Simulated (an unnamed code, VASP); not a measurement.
**Au: VASP beside the unnamed code**

INCAR

```
ALGO = Fast ; EDIFF = 1E-6
ENCUT = 520 ; GGA = PS
ISIF = 2 ; ISMEAR = 0
LASPH = True ; LCHARG = False
LREAL = False ; LWAVE = False
NBANDS = 18 ; NELM = 60
PREC = Accurate ; SIGMA = 0.15
```

Contents of KPOINTS:

```
k-points
0
Gamma
  20 20 10
```

POSCAR

```
Au
1.0
    1.4113099650     -2.5559330250      0.0000000000
    1.4113099650      2.5559330250      0.0000000000
    0.0000000000      0.0000000000      4.8931696100
Au
2
Direct
    0.6653279700      0.3346720300      0.1886900468
    0.3346720300      0.6653279700      0.7500000000
```

Input for the unnamed code:

```yaml
crystal:
  lattice:
    - [1.411309965, -2.555933025, 0.0]
    - [1.411309965, 2.555933025, 0.0]
    - [0.0, 0.0, 4.89316961]
  atoms:
    - { symbol: Au, position: [0.66532797, 0.33467203, 0.1886900468] }
    - { symbol: Au, position: [0.33467203, 0.66532797, 0.75] }
basis:
  ecutwfc: 420
kpoints:
  mp_grid: { grid: [20, 20, 10] }
hamiltonian:
  xc: pbesol
scf:
  occupations: { method: gaussian, width: 0.15 }
output:
  forces: true
  stress: true
  eigenvalues: true
```

Alike in both runs: task single point; functional PBEsol; k mesh 20 × 20 × 10; occupations gaussian, width 0.15 eV; no spin polarisation.

```csv
,VASP,unnamed code
version,VASP 6.6.1,unnamed code
potentials or method,"VASP PAW PBE potentials, release 64 (Au)","scalar-relativistic, plane waves, PAW"
plane-wave cutoff (eV),520,420
valence electrons in the cell,22,38
```

```csv
,VASP,unnamed code,unnamed code less VASP
gap on the k mesh at the Fermi level (eV),none,none,-
pressure (GPa),2.1,2.3,+0.23
"traceless stress, the component that is largest in VASP (GPa)",2.83,2.83,-0.001
rms of the force components (eV/Å),1.218,1.224,+0.0062
```

VASP's potentials were made for PBE, not for PBEsol. Atom by atom the forces differ by 0.006 eV/Å (rms over components). A gap of «none» marks a metal or a gap that the smearing closes. With one functional, cell and mesh, what is left measures potentials, basis and numerics. VASP's potentials hold 22 valence electrons a cell and the unnamed code's 38, so a difference there can come from the potentials and not from the codes.

Spin-orbit coupling is off throughout.

Time and hardware:

|  | VASP | unnamed code |
| --- | --- | --- |
| wall time | not given | 76 s |
| run on | 1 core | 1 thread |
| processor | Intel Xeon Platinum 8488C (Sapphire Rapids) | Intel Xeon at 2.5 GHz (Skylake/Cascade Lake) |
| launch command | `mpirun -np 1 vasp_std > vasp.out` | `dft run input.yaml --threads 1 --pin off --max-ram 2560MiB --backend cpu --events-out ev --progress --plain --runs-dir out` |

Each time is that of a single run on a shared host, so it is rough. A time includes anything else that the run computed. The unnamed code was a development build. These times show the scale of the cost.
